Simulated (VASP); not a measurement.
# Ge in VASP: single point with PBE+D3(BJ)

Aim: the single point of Ge with PBE+D3(BJ).

Program: VASP 6.6.1. These are calculated values, not measurements. Logs are shortened: lines on timing, memory, paths and dates and some standing lists are left out, and cuts for length are marked.

### Step 1. The cell of the first run

The cell holds a sheet with vacuum, 2 atoms: a = 4.021 Å, b = 4.021 Å, c = 25.160 Å, α = 90.00°, β = 90.00°, γ = 120.00°.

### Step 2. Single point, PBE+D3(BJ)

INCAR reads:

```
SYSTEM = Ge
PREC = Accurate
ENCUT = 410
EDIFF = 1E-6
ISMEAR = 0
SIGMA = 0.03
LREAL = .FALSE.
LASPH = .TRUE.
NELM = 120
ALGO = Normal
ISIF = 2
LWAVE = .FALSE.
LCHARG = .FALSE.
LDIPOL = .TRUE.
IDIPOL = 3
DIPOL = 0.5 0.5 0.292
GGA = PE
IVDW = 12
NBANDS = 21
GGA_COMPAT = .FALSE.
NELMDL = -8
```

KPOINTS reads:

```
regular mesh
0
G
  12 12 1
  0 0 0
```

POSCAR reads:

```
Ge
1.0
    4.0211921826      0.0000000000      0.0000000000
   -2.0105960913      3.4824545836      0.0000000000
    0.0000000000      0.0000000000     25.1599999975
Ge
2
Direct
    0.3333333333      0.6666666667      0.2781234871
    0.6666666667      0.3333333333      0.3053423317
```

Potentials or basis: VASP PAW PBE potentials, release 64 (Ge_d).

Launch:

```console
$ cat potpaw_PBE.64/Ge_d/POTCAR > POTCAR
$ mpirun -np 1 vasp_std > vasp.out
```

OUTCAR:

```text
SYSTEM = Ge
   PREC = Accurate
   ENCUT = 410
   EDIFF = 1E-6
   ISMEAR = 0
   LREAL = .FALSE.
   LASPH = .TRUE.
   NELM = 120
   ISIF = 2
   GGA = PE
   IVDW = 12
   NELMDL = -8
 IVDW          = 12

 ion  position               nearest neighbor table
   1  0.333  0.667  0.278-   2 2.42   2 2.42   2 2.42
   2  0.667  0.333  0.305-   1 2.42   1 2.42   1 2.42

  LATTYP: Found a hexagonal cell.
 ALAT       =     4.0211921826
 C/A-ratio  =     6.2568509176

  Lattice vectors:

 A1 = (   4.0211921826,   0.0000000000,   0.0000000000)
 A2 = (  -2.0105960913,   3.4824545836,   0.0000000000)
 A3 = (   0.0000000000,   0.0000000000,  25.1599999975)

Analysis of symmetry for initial positions (statically):
=====================================================================
 Subroutine PRICEL returns:
 Original cell was already a primitive cell.

 Routine SETGRP: Setting up the symmetry group for a
 hexagonal supercell.

 Subroutine GETGRP returns: Found 12 space group operations
 (whereof  6 operations were pure point group operations)
 out of a pool of 24 trial point group operations.

The static configuration has the point symmetry C_3v.
 The point group associated with its full space group is D_3d.

Analysis of symmetry for dynamics (positions and initial velocities):
=====================================================================
 Subroutine PRICEL returns:
 Original cell was already a primitive cell.

 Routine SETGRP: Setting up the symmetry group for a
 hexagonal supercell.

 Subroutine GETGRP returns: Found 12 space group operations
 (whereof  6 operations were pure point group operations)
 out of a pool of 24 trial point group operations.

The dynamic configuration has the point symmetry C_3v.
 The point group associated with its full space group is D_3d.

 Subroutine INISYM returns: Found 12 space group operations
 (whereof  6 operations are pure point group operations),
 and found     1 'primitive' translations

----------------------------------------------------------------------------------------

                                     Primitive cell

  volume of cell :     352.3311

  direct lattice vectors                    reciprocal lattice vectors
     4.021192183  0.000000000  0.000000000     0.248682469  0.143576890  0.000000000
    -2.010596091  3.482454584  0.000000000     0.000000000  0.287153781  0.000000000
     0.000000000  0.000000000 25.159999998     0.000000000  0.000000000  0.039745628

  length of vectors
     4.021192183  4.021192183 25.159999998     0.287153781  0.287153781  0.039745628

  position of ions in fractional coordinates (direct lattice)
     0.333333333  0.666666667  0.278123487
     0.666666667  0.333333333  0.305342332

  ion indices of the primitive-cell ions
   primitive index   ion index
                 1           1
                 2           2

----------------------------------------------------------------------------------------

 KPOINTS: regular mesh

Automatic generation of k-mesh.
 Grid dimensions read from file:
 generate k-points for:   12   12    1

 Generating k-lattice:

  Cartesian coordinates                     Fractional coordinates (reciprocal lattice)
     0.020723539  0.011964741  0.000000000     0.083333333  0.000000000  0.000000000
     0.000000000  0.023929482  0.000000000     0.000000000  0.083333333  0.000000000
     0.000000000  0.000000000  0.039745628     0.000000000  0.000000000  1.000000000

  Length of vectors
     0.023929482  0.023929482  0.039745628

  Shift w.r.t. Gamma in fractional coordinates (k-lattice)
     0.000000000  0.000000000  0.000000000

 Subroutine IBZKPT returns following result:
 ===========================================

 Found     19 irreducible k-points:

 Following reciprocal coordinates:
            Coordinates               Weight
  0.000000  0.000000  0.000000      1.000000
  0.083333  0.000000  0.000000      6.000000
  0.166667  0.000000  0.000000      6.000000
  0.250000  0.000000  0.000000      6.000000
  0.333333  0.000000  0.000000      6.000000
  0.416667  0.000000  0.000000      6.000000
[... 11 lines left out ...]
  0.333333  0.250000  0.000000     12.000000
  0.333333  0.333333  0.000000      2.000000
   k-points           NKPTS =     19   k-points in BZ     NKDIM =     19   number of bands    NBANDS=     21
   number of dos      NEDOS =    301   number of ions     NIONS =      2
   total plane-waves  NPLWV = 131712
   dimension x,y,z NGX =    28 NGY =   28 NGZ =  168
   dimension x,y,z NGXF=    56 NGYF=   56 NGZF=  336
   ions per type =               2
   NGX,Y,Z   is equivalent  to a cutoff of  11.58, 11.58, 11.10 a.u.
   NGXF,Y,Z  is equivalent  to a cutoff of  23.15, 23.15, 22.20 a.u.
 SYSTEM =  Ge
   PREC   = accura    normal or accurate (medium, high low for compatibility)
   ISTART =      0    job   : 0-new  1-cont  2-samecut
   ICHARG =      2    charge: 1-file 2-atom 10-const
   ISPIN  =      1    spin polarized calculation?
   LNONCOLLINEAR =      F non collinear calculations
   LSORBIT =      F    spin-orbit coupling
   LASPH  =      T    aspherical Exc in radial PAW
   ENCUT  =  410.0 eV  30.13 Ry    5.49 a.u.   6.64  6.64 41.54*2*pi/ulx,y,z
   NELM   =    120;   NELMIN=  2; NELMDL= -8     # of ELM steps
   EDIFF  = 0.1E-05   stopping-criterion for ELM
   LREAL  =      F    real-space projection
   EDIFFG = 0.1E-04   stopping-criterion for IOM
   NSW    =      0    number of steps for IOM
   IBRION =     -1    ionic relax: 0-MD 1-quasi-New 2-CG
   NFREE  =      0    steps in history (QN), initial steepest desc. (CG)
   ISIF   =      2    stress and relaxation
   ISYM   =      2    0-nonsym 1-usesym 2-fastsym
   POTIM  = 0.5000    time-step for ionic-motion
   TEBEG  =    0.0;   TEEND  =   0.0 temperature during run
   PSTRESS=    0.0 pullay stress
   NELECT =      28.0000    total number of electrons
   NUPDOWN=      -1.0000    fix difference up-down
   EMIN   =  10.00;   EMAX   =-10.00  energy-range for DOS
   EFERMI =   0.00;   METHOD = LEGACY
   ISMEAR =     0;   SIGMA  =   0.03  broadening in eV -4-tet -1-fermi 0-gaus
   EFERMI_NEDOS =   21; number of points for ismear=-14 and -15
   IALGO  =     38    algorithm
   IMIX   =      4    mixing-type and parameters
     AMIX     =   0.40;   BMIX     =  1.00
     AMIX_MAG =   1.60;   BMIX_MAG =  1.00
  volume/ion in A,a.u.               =     176.17      1188.82
  Fermi-wavevector in a.u.,A,eV,Ry     =   0.703845  1.330075  6.740301  0.495398
  Thomas-Fermi vector in A             =   1.788926
   LORBIT       =      0    0 simple, 1 ext, 2 COOP (PROOUT), +10 PAW based schemes
   GGA     = PE    functional components
   LHFCALC =     F    Hartree Fock is set to
   AEXX    =    0.0000 exact exchange contribution
   IVDW    =    12    specifies the selected vdW correction
   LEPSILON=     F    determine dielectric tensor
   LRPA    =     F    only Hartree local field effects (RPA)
 non-spin polarized calculation
 Gauss-broadening in eV      SIGMA  =   0.03
  energy-cutoff  :      410.00
  volume of cell :      352.33
 maximum number of plane-waves:      6719
 NGX is ok and might be reduce to    28

 dipolmoment           0.000000      0.000000     -0.000002 electrons x Angstroem

 number of electron      27.9999970 magnetization

 dipolmoment           0.000000      0.000000      0.000000 electrons x Angstroem

 Free energy of the ion-electron system (eV)
  ---------------------------------------------------
  ext. energy  EPLUGINS =         0.00000000
  ---------------------------------------------------
  free energy    TOTEN  =        -8.07515037 eV

  energy without entropy =       -8.07468021  energy(sigma->0) =       -8.07491529

 E-fermi :  -3.2894     XC(G=0):  -1.8319

 val. band max:       -3.2893526723   @ k =   0.3333   0.3333   0.0000
 cond. band min:      -3.2893518484   @ k =   0.3333   0.3333   0.0000
 fundamental gap:      0.0000008238
 Fermi energy:        -3.2893522603

 k-point     1 :       0.0000    0.0000    0.0000
  band No.  band energies     occupation
      1     -27.7910      2.00000
      2     -27.7910      2.00000
      3     -27.7404      2.00000
      4     -27.7404      2.00000
      5     -27.7378      2.00000
      6     -27.6694      2.00000
[... 13 lines left out ...]
     20       1.1703      0.00000
     21       1.6437      0.00000

 k-point     2 :       0.0833    0.0000    0.0000
  band No.  band energies     occupation
      1     -27.7949      2.00000
      2     -27.7938      2.00000
      3     -27.7490      2.00000
      4     -27.7363      2.00000
      5     -27.7266      2.00000
      6     -27.6651      2.00000
[... 13 lines left out ...]
     20       1.2507      0.00000
     21       1.6985      0.00000

 k-point     3 :       0.1667    0.0000    0.0000
  band No.  band energies     occupation
      1     -27.8026      2.00000
      2     -27.7997      2.00000
      3     -27.7582      2.00000
      4     -27.7271      2.00000
      5     -27.7137      2.00000
      6     -27.6527      2.00000
[... 13 lines left out ...]
     20       1.6608      0.00000
     21       1.8535      0.00000
[... 337 lines left out ...]
 k-point    18 :       0.3333    0.2500    0.0000
  band No.  band energies     occupation
      1     -27.8320      2.00000
      2     -27.7992      2.00000
      3     -27.7939      2.00000
      4     -27.7003      2.00000
      5     -27.6520      2.00000
      6     -27.6311      2.00000
[... 13 lines left out ...]
     20       3.8262      0.00000
     21       4.1624      0.00000

 k-point    19 :       0.3333    0.3333    0.0000
  band No.  band energies     occupation
      1     -27.8348      2.00000
      2     -27.7967      2.00000
      3     -27.7967      2.00000
      4     -27.6978      2.00000
      5     -27.6339      2.00000
      6     -27.6339      2.00000
[... 13 lines left out ...]
     20       3.5947      0.00000
     21       3.7941      0.00000

------------------------ aborting loop because EDIFF is reached ----------------------------------------

 vacuum level on the upper side and lower side of the slab       (xc-potential included)        -0.007        -0.007

 Edisp (eV)   -0.30862

 E8    (eV) :    -0.1477

  FORCE on cell =-STRESS in cart. coord.  units (eV):
  Direction    XX          YY          ZZ          XY          YZ          ZX
  --------------------------------------------------------------------------------------
  -------------------------------------------------------------------------------------
  Total      -0.11870    -0.11870    -0.10911    -0.00000     0.00000    -0.00000
  in kB      -0.53975    -0.53975    -0.49617    -0.00000     0.00000    -0.00000
  external pressure =       -0.53 kB  Pullay stress =        0.00 kB

 VOLUME and BASIS-vectors are now :
 -----------------------------------------------------------------------------
  energy-cutoff  :      410.00
  volume of cell :      352.33
      direct lattice vectors                 reciprocal lattice vectors
     4.021192183  0.000000000  0.000000000     0.248682469  0.143576890  0.000000000
    -2.010596091  3.482454584  0.000000000     0.000000000  0.287153781  0.000000000
     0.000000000  0.000000000 25.159999998     0.000000000  0.000000000  0.039745628

 POSITION                                       TOTAL-FORCE (eV/Angst)
 -----------------------------------------------------------------------------------
     -0.00000      2.32164      6.99759         0.000000      0.000000     -0.003346
      2.01060      1.16082      7.68241        -0.000000     -0.000000      0.003346
 -----------------------------------------------------------------------------------
    total drift:                               -0.000000      0.000000     -0.000061

  FREE ENERGIE OF THE ION-ELECTRON SYSTEM (eV)
  ---------------------------------------------------
  free  energy   TOTEN  =        -8.3837696783 eV

  energy  without entropy=       -8.3832995204  energy(sigma->0) =       -8.38353460

 vacuum level on the upper side and lower side of the slab         1.169         1.169
```

Run time: 2.2 min. Hardware: 1 thread of Intel Xeon 8259CL, shared host; peak memory 0.38 GiB.

What came out:

```yaml
Free_energy: -8.3838 eV
Largest_force: 0.003 eV/Å
Band_gap_on_the_k_mesh: zero (filled and empty bands touch)
Dispersion_energy_per_atom: -0.154 eV
```

Forces on the atoms (eV/Å):
```
Ge   0.000  0.000 -0.003
Ge   0.000  0.000  0.003
```
